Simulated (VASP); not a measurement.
# Ni2H (P-3m1) in VASP: notebook

The runs below take Ni2H through vibrations by perturbation theory, with LDA.

Program: VASP 6.6.1. These are calculated values, not measurements. Logs are shortened: lines on timing, memory, paths and dates and some standing lists are left out, and cuts for length are marked.

## Step 1: The cell of the first run

Symmetry: P-3m1, No. 164, trigonal system. The conventional cell has a = 2.481 Å, b = 2.481 Å, c = 4.102 Å, α = 90.00°, β = 90.00°, γ = 120.00°. Within 2.6 Å of Ni (site symmetry 3m) lie 3 H at 1.78 Å and 12 Ni at 2.44 to 2.57 Å. H (site symmetry -3m) has 6 Ni at 1.78 Å and 6 H at 2.48 Å within 2.5 Å.

## Step 2: Vibrations by perturbation theory, LDA

Contents of INCAR:

```
SYSTEM = Ni2H
PREC = Accurate
ENCUT = 520
EDIFF = 1E-8
ISMEAR = -1
SIGMA = 0.15
LREAL = .FALSE.
LASPH = .TRUE.
NELM = 80
ALGO = Normal
ISIF = 2
LWAVE = .FALSE.
LCHARG = .FALSE.
NBANDS = 18
IBRION = 8
NSW = 1
```

Contents of KPOINTS:

```
regular mesh
0
G
  18 18 10
  0 0 0
```

Contents of POSCAR:

```
Ni2H
1.0
    2.4809186180      0.0000000000      0.0000000000
   -1.2404593090      2.1485385479      0.0000000000
    0.0000000000      0.0000000000      4.1016523448
Ni H
2 1
Direct
    0.6666666667      0.3333333333      0.7683648916
    0.3333333333      0.6666666667      0.2876351084
    0.0000000000      0.0000000000      0.0280000000
```

Potentials or basis: VASP PAW LDA potentials, release 64 (Ni, H).

The run is started by

```sh
$ cat potpaw_LDA.64/Ni/POTCAR potpaw_LDA.64/H/POTCAR > POTCAR
$ mpirun -np 1 vasp_std > vasp.out
```

OUTCAR:

```text
SYSTEM = Ni2H
   PREC = Accurate
   ENCUT = 520
   EDIFF = 1E-8
   ISMEAR = -1
   LREAL = .FALSE.
   LASPH = .TRUE.
   NELM = 80
   ISIF = 2
   IBRION = 8
   NSW = 1

 ion  position               nearest neighbor table
   1  0.667  0.333  0.768-   3 1.78   3 1.78   3 1.78   2 2.44   2 2.44   2 2.44   2 2.57   2 2.57
                             2 2.57
   2  0.333  0.667  0.288-   3 1.78   3 1.78   3 1.78   1 2.44   1 2.44   1 2.44   1 2.57   1 2.57
                             1 2.57
   3  0.000  0.000  0.028-   1 1.78   2 1.78   1 1.78   2 1.78   1 1.78   2 1.78

  LATTYP: Found a hexagonal cell.
 ALAT       =     2.4809186180
 C/A-ratio  =     1.6532796824

  Lattice vectors:

 A1 = (   2.4809186180,   0.0000000000,   0.0000000000)
 A2 = (  -1.2404593090,   2.1485385479,   0.0000000000)
 A3 = (   0.0000000000,   0.0000000000,   4.1016523448)

Analysis of symmetry for initial positions (statically):
=====================================================================
 Subroutine PRICEL returns:
 Original cell was already a primitive cell.

 Routine SETGRP: Setting up the symmetry group for a
 hexagonal supercell.

 Subroutine GETGRP returns: Found 12 space group operations
 (whereof  6 operations were pure point group operations)
 out of a pool of 24 trial point group operations.

The static configuration has the point symmetry C_3v.
 The point group associated with its full space group is D_3d.

Analysis of symmetry for dynamics (positions and initial velocities):
=====================================================================
 Subroutine PRICEL returns:
 Original cell was already a primitive cell.

 Routine SETGRP: Setting up the symmetry group for a
 hexagonal supercell.

 Subroutine GETGRP returns: Found 12 space group operations
 (whereof  6 operations were pure point group operations)
 out of a pool of 24 trial point group operations.

The dynamic configuration has the point symmetry C_3v.
 The point group associated with its full space group is D_3d.

 Subroutine INISYM returns: Found 12 space group operations
 (whereof  6 operations are pure point group operations),
 and found     1 'primitive' translations

----------------------------------------------------------------------------------------

                                     Primitive cell

  volume of cell :      21.8632

  direct lattice vectors                    reciprocal lattice vectors
     2.480918618  0.000000000  0.000000000     0.403076503  0.232716327  0.000000000
    -1.240459309  2.148538548  0.000000000     0.000000000  0.465432655  0.000000000
     0.000000000  0.000000000  4.101652345     0.000000000  0.000000000  0.243804183

  length of vectors
     2.480918618  2.480918618  4.101652345     0.465432655  0.465432655  0.243804183

  position of ions in fractional coordinates (direct lattice)
     0.666666667  0.333333333  0.768364892
     0.333333333  0.666666667  0.287635108
     0.000000000  0.000000000  0.028000000

  ion indices of the primitive-cell ions
   primitive index   ion index
                 1           1
                 2           2
                 3           3

----------------------------------------------------------------------------------------

 KPOINTS: regular mesh

Automatic generation of k-mesh.
 Grid dimensions read from file:
 generate k-points for:   18   18   10

[... 91 lines left out ...]
   IVDW    =     0    specifies the selected vdW correction
   LEPSILON=     F    determine dielectric tensor
   LRPA    =     F    only Hartree local field effects (RPA)
 non-spin polarized calculation
  energy-cutoff  :      520.00
  volume of cell :       21.86
 maximum number of plane-waves:       602
   NGX =  9   NGY =  9   NGZ = 15

--------------------------------------- Ionic step        1  -------------------------------------------

 number of electron      21.0000011 magnetization

 Free energy of the ion-electron system (eV)
  ---------------------------------------------------
  ext. energy  EPLUGINS =         0.00000000
  ---------------------------------------------------
  free energy    TOTEN  =       -17.03346538 eV

  energy without entropy =      -16.80740873  energy(sigma->0) =      -16.92043705

 E-fermi :  10.0007     XC(G=0): -14.0025

 val. band max:        9.9967761063   @ k =   0.3333   0.0000   0.5000
 cond. band min:      10.0010912399   @ k =   0.0000   0.1111   0.2000
 fundamental gap:      0.0043151336
 Fermi energy:        10.0007368625

 k-point     1 :       0.0000    0.0000    0.0000
  band No.  band energies     occupation
      1      -1.8769      2.00000
      2       4.9118      2.00000
      3       6.8559      2.00000
      4       7.8276      2.00000
      5       7.8276      2.00000
      6       7.8656      2.00000
[... 481 lines left out ...]
      5       7.5502      2.00000
      6       7.6963      2.00000
[... 10 lines left out ...]
     17      23.7765      0.00000
     18      27.9952      0.00000

 [... further k-points ...]
[... 5 lines left out ...]
  --------------------------------------------------------------------------------------
  -------------------------------------------------------------------------------------
  Total        0.4314098      0.4314098      0.4084403      0.0000000     -0.0000000      0.0000000
  in kB       31.6144803     31.6144803     29.9312365      0.0000000     -0.0000000      0.0000000
  external PRESSURE =      31.0533990 kB  Pullay stress =       0.0000000 kB

 VOLUME and BASIS-vectors are now :
 -----------------------------------------------------------------------------
  energy-cutoff  :      520.00
  volume of cell :       21.86
      direct lattice vectors                 reciprocal lattice vectors
     2.480918618  0.000000000  0.000000000     0.403076503  0.232716327  0.000000000
    -1.240459309  2.148538548  0.000000000     0.000000000  0.465432655  0.000000000
     0.000000000  0.000000000  4.101652345     0.000000000  0.000000000  0.243804183

 POSITION                                       TOTAL-FORCE (eV/Angst)
 -----------------------------------------------------------------------------------
      1.24046      0.71618      3.15157         0.000000      0.000000     -0.016256
     -0.00000      1.43236      1.17978        -0.000000      0.000000      0.016256
      0.00000      0.00000      0.11485         0.000000     -0.000000     -0.000000
 -----------------------------------------------------------------------------------
    total drift:                                0.000000     -0.000000     -0.000029

  FREE ENERGIE OF THE ION-ELECTRON SYSTEM (eV)
  ---------------------------------------------------
  free  energy   TOTEN  =       -17.0334653750 eV

  energy  without entropy=      -16.8074087263  energy(sigma->0) =      -16.92043705

[... ionic steps 2 to 9 ...]

--------------------------------------- Ionic step       10  -------------------------------------------

------------------------ aborting loop because EDIFF is reached ----------------------------------------

[... ionic steps 11 to 11 ...]

--------------------------------------- Ionic step       12  -------------------------------------------

 Free energy of the ion-electron system (eV)
  ---------------------------------------------------
  ---------------------------------------------------
  free energy    TOTEN  =        -0.01600765 eV

  energy without entropy =       -0.01600767

------------------------ aborting loop because EDIFF is reached ----------------------------------------

 INTERNAL STRAIN TENSOR  FOR ION    3  DIRECTION 3   (eV/Angst):
 -----------------------------------------------------------------------------
     0.00157  0.00000  0.00000
     0.00000  0.00157 -0.00000
     0.00000 -0.00000 -0.01586

 INTERNAL STRAIN TENSOR FOR ION    3 for displacements in x,y,z  (eV/Angst):
          X           Y           Z          XY          YZ          ZX
  --------------------------------------------------------------------------------
  x    -0.00000     0.00000     0.00000     0.00000     0.00000     0.00000
  y     0.00000     0.00000     0.00000     0.00000     0.00000     0.00000
  z    -0.00000    -0.00000     0.00000     0.00000     0.00000     0.00000

 SECOND DERIVATIVES (NOT SYMMETRIZED)
 ------------------------------------
               1X          1Y          1Z          2X          2Y          2Z          3X          3Y          3Z
  1X    -2.925181   -0.000000    0.000000    1.673040    0.000000    0.000000    1.252141    0.000000    0.000000
  1Y     0.000000   -2.925181    0.000000    0.000000    1.673040    0.000000    0.000000    1.252141    0.000000
  1Z     0.000000    0.000000  -11.283891    0.000000    0.000000    9.959134    0.000000   -0.000000    1.324756
  2X     1.673040    0.000000    0.000000   -2.925181   -0.000000    0.000000    1.252141    0.000000    0.000000
  2Y     0.000000    1.673040    0.000000    0.000000   -2.925181    0.000000    0.000000    1.252141    0.000000
  2Z     0.000000    0.000000    9.959134    0.000000    0.000000  -11.283891    0.000000   -0.000000    1.324756
  3X     1.231586    0.000000    0.000000    1.231586    0.000000    0.000000   -2.463172    0.000000    0.000000
  3Y     0.000000    1.231586    0.000000    0.000000    1.231586    0.000000    0.000000   -2.463172    0.000000
  3Z     0.000000    0.000000    1.302991    0.000000    0.000000    1.302991    0.000000   -0.000000   -2.605981

 Eigenvectors and eigenvalues of the dynamical matrix
 ----------------------------------------------------

   1 f  =   25.345990 THz   159.253555 2PiTHz  845.451238 cm-1   104.822547 meV
             X         Y         Z           dx          dy          dz
      1.240459  0.716180  3.151566     0.000000    0.000000   -0.065528
     -0.000000  1.432359  1.179779     0.000000    0.000000   -0.065528
      0.000000  0.000000  0.114846    -0.000000   -0.000000    0.995697
[... 43 lines left out ...]
   9 f/i=    0.019372 THz     0.121715 2PiTHz    0.646167 cm-1     0.080114 meV
             X         Y         Z           dx          dy          dz
      1.240459  0.716180  3.151566    -0.000000    0.000000   -0.704064
     -0.000000  1.432359  1.179779    -0.000000    0.000000   -0.704064
      0.000000  0.000000  0.114846    -0.000000    0.000000   -0.092671

--------------------------------------------------------------------------------------------------------

 ELASTIC MODULI CONTR FROM IONIC RELAXATION (kBar)
 Direction    XX          YY          ZZ          XY          YZ          ZX
 --------------------------------------------------------------------------------
 XX         -90.3003     31.5390     25.5449     -0.0000    -16.6276     -0.0000
 YY          31.5390    -90.3003     25.5449      0.0000     16.6276      0.0000
 ZZ          25.5449     25.5449    -22.2099      0.0000      0.0000      0.0000
 XY          -0.0000      0.0000      0.0000    -60.9197     -0.0000    -10.1565
 YZ         -16.6276     16.6276      0.0000     -0.0000     -4.5384     -0.0000
 ZX          -0.0000      0.0000      0.0000    -10.1565     -0.0000     -1.6933
 --------------------------------------------------------------------------------
```

Wall time 24 min (1 thread of Intel Xeon 8259CL, shared host); peak memory 1.2 GiB.

Results:

```
Highest phonon frequency at Γ : 845 cm⁻¹
```

Phonon frequencies in cm⁻¹ (negative: imaginary):
| q point | frequencies |
| --- | --- |
| (0.000, 0.000, 0.000) | -1 -1 -1 146 146 314 822 822 845 |

Caveat: the cell stands under pressure or tension, which shifts response properties. Spin polarisation is off, so any magnetic state and its effect on volume and gap are missing.

(Part 1 of 2 ends here.)
